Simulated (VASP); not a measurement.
A run of VASP 6.6.1 is set up as follows.

File INCAR:

```
SYSTEM = WS2
ALGO     = Fast           ! electronic algorithm
EDIFF    = 1E-6           ! SCF threshold, eV
ENCUT    = 520            ! plane-wave cutoff, eV
GGA      = PS             ! functional
ISIF     = 2              ! what is computed and relaxed
ISMEAR   = 0              ! smearing method
ISYM     = 0            
KPAR     = 4            
LASPH    = .True.         ! aspherical terms in the spheres
LCHARG   = .False.        ! write CHGCAR
LREAL    = .False.        ! projectors in reciprocal space
LWAVE    = .False.        ! write WAVECAR
NBANDS   = 64             ! bands
NELM     = 80             ! most SCF steps
PREC     = Accurate       ! precision mode
SIGMA    = 0.05           ! smearing width, eV
```

Contents of KPOINTS:

```
k-points
0
Gamma
  2 9 3
  0 0 0
```

The input POSCAR:

```
WS2
1.0
   -1.5728881103     -2.7243221217     16.9534210371
    1.5728881103     -2.7243221217      0.0000000000
   14.5676636360      8.4106445216      0.9519545188
W S
4 8
Direct
   -0.0349627731      0.5174813865      0.6226543399
   -0.0079264493      0.0039632247      0.1411626605
   -0.0169385572      0.5084692786      0.3016598870
   -0.0259506652      0.0129753326      0.4621571134
    0.8974785970      0.5512607015      0.1798279642
    0.8884664891      0.0557667554      0.3403251907
    0.8794543812      0.5602728094      0.5008224171
    0.9064907050      0.0467546475      0.0193307378
    0.0896725403      0.9551637298      0.0489982814
    0.0806604324      0.4596697838      0.2094955078
    0.0716483245      0.9641758378      0.3699927343
    0.0626362166      0.4686818917      0.5304899607
```

Potentials or basis: VASP PAW PBE potentials, release 64 (W_sv, S).

Run with:

```sh
$ cat potpaw_PBE.64/W_sv/POTCAR potpaw_PBE.64/S/POTCAR > POTCAR
$ mpirun -np 4 vasp_std > vasp.out
```

Task: What does it give for the largest force?

Result: 3.556 eV/Å.

Task: Estimate the band gap on the k mesh.

Result: Zero (bands 52 and 53 overlap by 0.19 eV).

Forces on the atoms (eV/Å):
```
W   -3.079 -1.778  0.004
W   -0.872 -0.503  0.012
W    0.405  0.234 -0.001
W   -0.163 -0.094  0.003
S   -0.112 -0.065  0.079
S    0.023  0.013 -0.128
S    1.531  0.884  0.326
S    0.408  0.236  0.819
S    0.419  0.241 -0.831
S   -0.112 -0.065 -0.081
S    0.023  0.013  0.127
S    1.530  0.883 -0.329
```

Caveat: the cell differs from its parent crystal (the distance across one plane changed); the PAW data sets were made with another functional, which shifts forces and pressure a little; spin-orbit coupling is left out, which moves the levels of the heavy elements.

The PBEsol single point behind this (12 atoms in its input) took 36 min of wall time on 4 MPI ranks of virtual AMD Turin. The host was shared with other jobs, which can slow a run.
